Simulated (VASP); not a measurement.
# MgTa2GeO6 (R3) in VASP: single point with PBE

Aim: the single point of MgTa2GeO6 with PBE.

All numbers are computed with VASP 6.6.1; they aren't measurements. Logs are shortened: lines on timing, memory, paths and dates and some standing lists are left out, and cuts for length are marked.

## (1) The cell of the first run

The structure is trigonal, space group R3 (No. 146). The conventional cell has a = 5.046 Å, b = 5.046 Å, c = 12.201 Å, α = 90.00°, β = 90.00°, γ = 120.00°. Within 3.1 Å of Ta (site symmetry 3) lie 12 O at 2.23 to 2.82 Å and 4 Mg at 3.03 to 3.09 Å and 4 Ge at 3.04 to 3.09 Å. Within 3.2 Å of Ta (site symmetry 3) lie 12 O at 2.27 to 2.77 Å and 4 Mg at 3.03 to 3.09 Å and 4 Ge at 3.07 to 3.11 Å. Within 2.3 Å of Ge (site symmetry 3) lie 6 O at 1.70 to 1.71 Å. Within 2.5 Å of Mg (site symmetry 3) lie 6 O at 1.87 to 1.91 Å. O (site symmetry 1) has 1 Ge at 1.70 Å and 1 Mg at 1.87 Å and 4 Ta at 2.27 to 2.77 Å and 8 O at 2.34 to 2.68 Å within 2.8 Å. O (site symmetry 1) has 1 Ge at 1.71 Å and 1 Mg at 1.91 Å and 4 Ta at 2.23 to 2.82 Å and 8 O at 2.34 to 2.73 Å within 2.9 Å.

## (2) Single point, PBE

Contents of POSCAR:

```
MgTa2GeO6
1.0
    2.5229830000      1.4566440000      4.0671360000
   -2.5229830000      1.4566440000      4.0671360000
    0.0000000000     -2.9132870000      4.0671360000
Ta Ge Mg O
2 1 1 6
Direct
    0.7520000000      0.7520000000      0.7520000000
    0.2480000000      0.2480000000      0.2480000000
    0.5030000000      0.5030000000      0.5030000000
    0.0000000000      0.0000000000      0.0000000000
    0.6900000000      0.2550000000      0.7890000000
    0.7890000000      0.6900000000      0.2550000000
    0.2550000000      0.7890000000      0.6900000000
    0.2080000000      0.3240000000      0.7350000000
    0.7350000000      0.2080000000      0.3240000000
    0.3240000000      0.7350000000      0.2080000000
```

Contents of INCAR.step1:

```
ALGO = Normal
EDIFF = 1E-6
ENCUT = 520
GGA = PE
GGA_COMPAT = False
ISIF = 2
ISMEAR = -1
LASPH = True
LCHARG = True
LMAXMIX = 4
LORBIT = 11
LREAL = False
LWAVE = False
NBANDS = 48
NEDOS = 2001
NELM = 120
PREC = Accurate
SIGMA = 0.1
```

Contents of KPOINTS.step1:

```
k-points
0
Gamma
  6 6 6
```

Contents of INCAR.step2:

```
ALGO = Normal
EDIFF = 1E-6
ENCUT = 520
GGA = PE
GGA_COMPAT = False
ICHARG = 11
ISIF = 2
ISMEAR = -5
LASPH = True
LCHARG = False
LMAXMIX = 4
LORBIT = 11
LREAL = False
LWAVE = False
NBANDS = 48
NEDOS = 2001
NELM = 120
PREC = Accurate
SIGMA = 0.1
```

Contents of KPOINTS.step2:

```
k-points
0
Gamma
  9 9 9
```

Potentials or basis: VASP PAW PBE potentials, release 64 (Ta_pv, Ge_d, Mg, O).

Run with:

```console
cat potpaw_PBE.64/Ta_pv/POTCAR potpaw_PBE.64/Ge_d/POTCAR potpaw_PBE.64/Mg/POTCAR potpaw_PBE.64/O/POTCAR > POTCAR
cp INCAR.step1 INCAR
cp KPOINTS.step1 KPOINTS
mpirun -np 1 vasp_std > vasp.out
cp INCAR.step2 INCAR
cp KPOINTS.step2 KPOINTS
mpirun -np 1 vasp_std > vasp.out
```

OUTCAR:

```text
EDIFF = 1E-6
   ENCUT = 520
   GGA = PE
   ICHARG = 11
   ISIF = 2
   ISMEAR = -5
   LASPH = True
   LORBIT = 11
   LREAL = False
   NELM = 120
   PREC = Accurate

 ion  position               nearest neighbor table
   1  0.752  0.752  0.752-  10 2.23   9 2.23   8 2.23   6 2.47   7 2.47   5 2.47   6 2.56   5 2.56
                             7 2.56   4 3.03   3 3.04   3 3.09   3 3.09   3 3.09   4 3.09   4 3.09
   2  0.248  0.248  0.248-   5 2.27   7 2.27   6 2.27   8 2.50   9 2.50  10 2.50   8 2.55  10 2.55
                             9 2.55   7 2.77   5 2.77   6 2.77   4 3.03   3 3.07   3 3.07   3 3.07
   3  0.503  0.503  0.503-   6 1.70   5 1.70   7 1.70   8 1.71  10 1.71   9 1.71   1 3.04   2 3.07
                             2 3.07   2 3.07   1 3.09   1 3.09   1 3.09   2 3.11
   4  0.000  0.000  0.000-   6 1.87   7 1.87   5 1.87   8 1.91   9 1.91  10 1.91   1 3.03   2 3.03
                             1 3.09   2 3.09   1 3.09   1 3.09   2 3.09   2 3.09
   5  0.690  0.255  0.789-   3 1.70   4 1.87   2 2.27   1 2.47   1 2.56   2 2.77
   6  0.789  0.690  0.255-   3 1.70   4 1.87   2 2.27   1 2.47   1 2.56   2 2.77
   7  0.255  0.789  0.690-   3 1.70   4 1.87   2 2.27   1 2.47   1 2.56   2 2.77
   8  0.208  0.324  0.735-   3 1.71   4 1.91   1 2.23   2 2.50   2 2.55
   9  0.735  0.208  0.324-   3 1.71   4 1.91   1 2.23   2 2.50   2 2.55
  10  0.324  0.735  0.208-   3 1.71   4 1.91   1 2.23   2 2.50   2 2.55

  LATTYP: Found a trigonal (rhomboedric) cell.
 ALAT       =     5.0028841885
 COS(alpha) =     0.4913515270

  Lattice vectors:

 A1 = (   2.5229830000,   1.4566440000,   4.0671360000)
 A2 = (  -2.5229830000,   1.4566440000,   4.0671360000)
 A3 = (   0.0000000000,  -2.9132870000,   4.0671360000)

Analysis of symmetry for initial positions (statically):
=====================================================================
 Subroutine PRICEL returns:
 Original cell was already a primitive cell.

 Routine SETGRP: Setting up the symmetry group for a
 trigonal (rhombohedral) supercell.

 Subroutine GETGRP returns: Found  3 space group operations
 (whereof  3 operations were pure point group operations)
 out of a pool of 12 trial point group operations.

The static configuration has the point symmetry C_3 .

Analysis of symmetry for dynamics (positions and initial velocities):
=====================================================================
 Subroutine PRICEL returns:
 Original cell was already a primitive cell.

 Routine SETGRP: Setting up the symmetry group for a
 trigonal (rhombohedral) supercell.

 Subroutine GETGRP returns: Found  3 space group operations
 (whereof  3 operations were pure point group operations)
 out of a pool of 12 trial point group operations.

The dynamic configuration has the point symmetry C_3 .

 Subroutine INISYM returns: Found  3 space group operations
 (whereof  3 operations are pure point group operations),
 and found     1 'primitive' translations

----------------------------------------------------------------------------------------

                                     Primitive cell

  volume of cell :      89.6825

  direct lattice vectors                    reciprocal lattice vectors
     2.522983000  1.456644000  4.067136000     0.198178109  0.114418283  0.081957745
    -2.522983000  1.456644000  4.067136000    -0.198178109  0.114418283  0.081957745
     0.000000000 -2.913287000  4.067136000     0.000000000 -0.228836565  0.081957773

  length of vectors
     5.002884188  5.002884188  5.002882808     0.243070315  0.243070315  0.243070463

  position of ions in fractional coordinates (direct lattice)
     0.752000000  0.752000000  0.752000000
     0.248000000  0.248000000  0.248000000
     0.503000000  0.503000000  0.503000000
     0.000000000  0.000000000  0.000000000
     0.690000000  0.255000000  0.789000000
     0.789000000  0.690000000  0.255000000
     0.255000000  0.789000000  0.690000000
     0.208000000  0.324000000  0.735000000
     0.735000000  0.208000000  0.324000000
     0.324000000  0.735000000  0.208000000

  ion indices of the primitive-cell ions
   primitive index   ion index
                 1           1
                 2           2
                 3           3
                 4           4
                 5           5
                 6           6
                 7           7
                 8           8
                 9           9
                10          10

----------------------------------------------------------------------------------------

 KPOINTS: k-points

Automatic generation of k-mesh.
 Grid dimensions read from file:
 generate k-points for:    9    9    9

 Generating k-lattice:

  Cartesian coordinates                     Fractional coordinates (reciprocal lattice)
     0.022019790  0.012713143  0.009106416     0.111111111  0.000000000  0.000000000
    -0.022019790  0.012713143  0.009106416     0.000000000  0.111111111  0.000000000
     0.000000000 -0.025426285  0.009106419     0.000000000  0.000000000  0.111111111

  Length of vectors
     0.027007813  0.027007813  0.027007829

  Shift w.r.t. Gamma in fractional coordinates (k-lattice)
     0.000000000  0.000000000  0.000000000

 TETIRR: Found    711 inequivalent tetrahedra from     4374

 Subroutine IBZKPT returns following result:
 ===========================================

 Found    125 irreducible k-points:

 Following reciprocal coordinates:
            Coordinates               Weight
  0.000000  0.000000  0.000000      1.000000
  0.111111 -0.000000  0.000000      6.000000
  0.222222  0.000000  0.000000      6.000000
  0.333333 -0.000000  0.000000      6.000000
  0.444444  0.000000  0.000000      6.000000
  0.111111  0.111111  0.000000      6.000000
[... 16 lines left out ...]
  0.444444  0.222222 -0.000000      6.000000
 -0.444444  0.000000 -0.222222      6.000000
 [... further k-points ...]
   k-points           NKPTS =    125   k-points in BZ     NKDIM =    125   number of bands    NBANDS=     48
   number of dos      NEDOS =   2001   number of ions     NIONS =     10
   total plane-waves  NPLWV =  64000
   dimension x,y,z NGX =    40 NGY =   40 NGZ =   40
   dimension x,y,z NGXF=    80 NGYF=   80 NGZF=   80
   ions per type =               2   1   1   6
   NGX,Y,Z   is equivalent  to a cutoff of  13.29, 13.29, 13.29 a.u.
   NGXF,Y,Z  is equivalent  to a cutoff of  26.58, 26.58, 26.58 a.u.
 SYSTEM =  unknown system
   PREC   = accura    normal or accurate (medium, high low for compatibility)
   ISTART =      0    job   : 0-new  1-cont  2-samecut
   ICHARG =     11    charge: 1-file 2-atom 10-const
   ISPIN  =      1    spin polarized calculation?
   LNONCOLLINEAR =      F non collinear calculations
   LSORBIT =      F    spin-orbit coupling
   LASPH  =      T    aspherical Exc in radial PAW
   ENCUT  =  520.0 eV  38.22 Ry    6.18 a.u.   9.30  9.30  9.30*2*pi/ulx,y,z
   NELM   =    120;   NELMIN=  2; NELMDL=  0     # of ELM steps
   EDIFF  = 0.1E-05   stopping-criterion for ELM
   LREAL  =      F    real-space projection
   EDIFFG = 0.1E-04   stopping-criterion for IOM
   NSW    =      0    number of steps for IOM
   IBRION =     -1    ionic relax: 0-MD 1-quasi-New 2-CG
   NFREE  =      0    steps in history (QN), initial steepest desc. (CG)
   ISIF   =      2    stress and relaxation
   ISYM   =      2    0-nonsym 1-usesym 2-fastsym
   POTIM  = 0.5000    time-step for ionic-motion
   TEBEG  =    0.0;   TEEND  =   0.0 temperature during run
   PSTRESS=    0.0 pullay stress
   NELECT =      74.0000    total number of electrons
   NUPDOWN=      -1.0000    fix difference up-down
   EMIN   =  10.00;   EMAX   =-10.00  energy-range for DOS
   EFERMI =   0.00;   METHOD = LEGACY
   ISMEAR =    -5;   SIGMA  =   0.10  broadening in eV -4-tet -1-fermi 0-gaus
   EFERMI_NEDOS =   21; number of points for ismear=-14 and -15
   IALGO  =     38    algorithm
   IMIX   =      4    mixing-type and parameters
     AMIX     =   0.40;   BMIX     =  1.00
     AMIX_MAG =   1.60;   BMIX_MAG =  1.00
  volume/ion in A,a.u.               =       8.97        60.52
  Fermi-wavevector in a.u.,A,eV,Ry     =   1.535499  2.901672 32.079234  2.357757
  Thomas-Fermi vector in A             =   2.642279
   LORBIT       =     11    0 simple, 1 ext, 2 COOP (PROOUT), +10 PAW based schemes
   GGA     = PE    functional components
   LHFCALC =     F    Hartree Fock is set to
   AEXX    =    0.0000 exact exchange contribution
   IVDW    =     0    specifies the selected vdW correction
   LEPSILON=     F    determine dielectric tensor
   LRPA    =     F    only Hartree local field effects (RPA)
 non-spin polarized calculation
 Fermi weights with tetrahedron method with Bloechl corrections
  energy-cutoff  :      520.00
  volume of cell :       89.68
 maximum number of plane-waves:      2433
 NGX is ok and might be reduce to    40

 number of electron      73.9999991 magnetization

 Free energy of the ion-electron system (eV)
  ---------------------------------------------------
  ext. energy  EPLUGINS =         0.00000000
  ---------------------------------------------------
  free energy    TOTEN  =       -68.46547641 eV

  energy without entropy =      -68.46547641  energy(sigma->0) =      -68.46547641

 E-fermi :   9.8912     XC(G=0): -12.9450

 val. band max:        9.9435026043   @ k =   0.3333  -0.3333  -0.4444
 cond. band min:       9.8355420335   @ k =   0.0000   0.0000   0.0000
 fundamental gap:     -0.1079605708
 Fermi energy:         9.8911999058

 k-point     1 :       0.0000    0.0000    0.0000
  band No.  band energies     occupation
      1     -27.1520      2.00000
      2     -27.1520      2.00000
      3     -27.0371      2.00000
      4     -27.0371      2.00000
      5     -26.9855      2.00000
      6     -26.9017      2.00000
[... 40 lines left out ...]
     47      12.5330      0.00000
     48      15.5150      0.00000

 k-point     2 :       0.1111   -0.0000    0.0000
  band No.  band energies     occupation
      1     -27.1513      2.00000
      2     -27.1504      2.00000
      3     -27.0405      2.00000
      4     -27.0393      2.00000
      5     -26.9836      2.00000
      6     -26.9044      2.00000
[... 40 lines left out ...]
     47      12.7644      0.00000
     48      15.6628      0.00000

 k-point     3 :       0.2222    0.0000    0.0000
  band No.  band energies     occupation
      1     -27.1494      2.00000
      2     -27.1463      2.00000
      3     -27.0492      2.00000
      4     -27.0450      2.00000
      5     -26.9781      2.00000
      6     -26.9119      2.00000
[... 1060 lines left out ...]
     47      14.7225      0.00000
     48      16.9702      0.00000

 k-point    24 :      -0.4444    0.0000   -0.2222
  band No.  band energies     occupation
      1     -27.1603      2.00000
      2     -27.1502      2.00000
      3     -27.0749      2.00000
      4     -27.0414      2.00000
      5     -26.9533      2.00000
      6     -26.9212      2.00000
[... 40 lines left out ...]
     47      14.7672      0.00000
     48      16.9195      0.00000

 [... further k-points ...]

------------------------ aborting loop because EDIFF is reached ----------------------------------------

  FORCE on cell =-STRESS in cart. coord.  units (eV):
  Direction    XX          YY          ZZ          XY          YZ          ZX
  --------------------------------------------------------------------------------------
  -------------------------------------------------------------------------------------
  Total       27.0471020     27.0470557     29.5492306      0.0000004      0.0000024     -0.0000000
  in kB      483.1964411    483.1956134    527.8969658      0.0000078      0.0000433     -0.0000000
  external PRESSURE =     498.0963401 kB  Pullay stress =       0.0000000 kB

 VOLUME and BASIS-vectors are now :
 -----------------------------------------------------------------------------
  energy-cutoff  :      520.00
  volume of cell :       89.68
      direct lattice vectors                 reciprocal lattice vectors
     2.522983000  1.456644000  4.067136000     0.198178109  0.114418283  0.081957745
    -2.522983000  1.456644000  4.067136000    -0.198178109  0.114418283  0.081957745
     0.000000000 -2.913287000  4.067136000     0.000000000 -0.228836565  0.081957773

 POSITION                                       TOTAL-FORCE (eV/Angst)
 -----------------------------------------------------------------------------------
      0.00000      0.00000      9.17546         0.000000      0.000000      0.531420
      0.00000      0.00000      3.02595         0.000000     -0.000000     -0.049470
      0.00000      0.00000      6.13731         0.000000     -0.000000     -0.161509
      0.00000      0.00000      0.00000         0.000000      0.000000      0.740717
      1.09750     -0.92205      7.05241         1.839210     -3.200827      2.640245
      0.24978      1.41149      7.05241         1.852395      3.193215      2.640245
     -1.34727     -0.48943      7.05241        -3.691605      0.007613      2.640245
     -0.29267     -1.36633      5.15306        -1.741300     -3.984146     -2.993964
      1.32961      0.42971      5.15306         4.321024      0.484064     -2.993964
     -1.03695      0.93662      5.15306        -2.579725      3.500081     -2.993964
 -----------------------------------------------------------------------------------
    total drift:                               -0.000011     -0.000003     -0.003223

  FREE ENERGIE OF THE ION-ELECTRON SYSTEM (eV)
  ---------------------------------------------------
  free  energy   TOTEN  =       -68.4654764129 eV

  energy  without entropy=      -68.4654764129  energy(sigma->0) =      -68.46547641

 total charge

# of ion       s       p       d       tot
------------------------------------------
    1        0.213   6.089   2.289   8.590
    2        0.201   6.079   2.318   8.597
    3        0.987   1.708  11.042  13.737
    4        0.186   0.281   0.158   0.625
    5        1.584   3.596   0.000   5.180
    6        1.584   3.596   0.000   5.180
    7        1.584   3.596   0.000   5.180
    8        1.581   3.590   0.000   5.171
    9        1.581   3.590   0.000   5.171
   10        1.581   3.590   0.000   5.171
--------------------------------------------------
tot         11.082  35.716  15.807  62.605
```

Run time: 11 min. Hardware: 1 thread of Oxide Virtual Turin-like, shared host; peak memory 0.55 GiB.

Results:

```yaml
Valence_electrons_inside_the_program's_atomic_spheres: Ta 8.59, 8.60; Ge 13.74; Mg 0.62; O 5.18, 5.17 (each value once)
```

Caveat: spin-orbit coupling is left out, which moves the levels of the heavy elements.
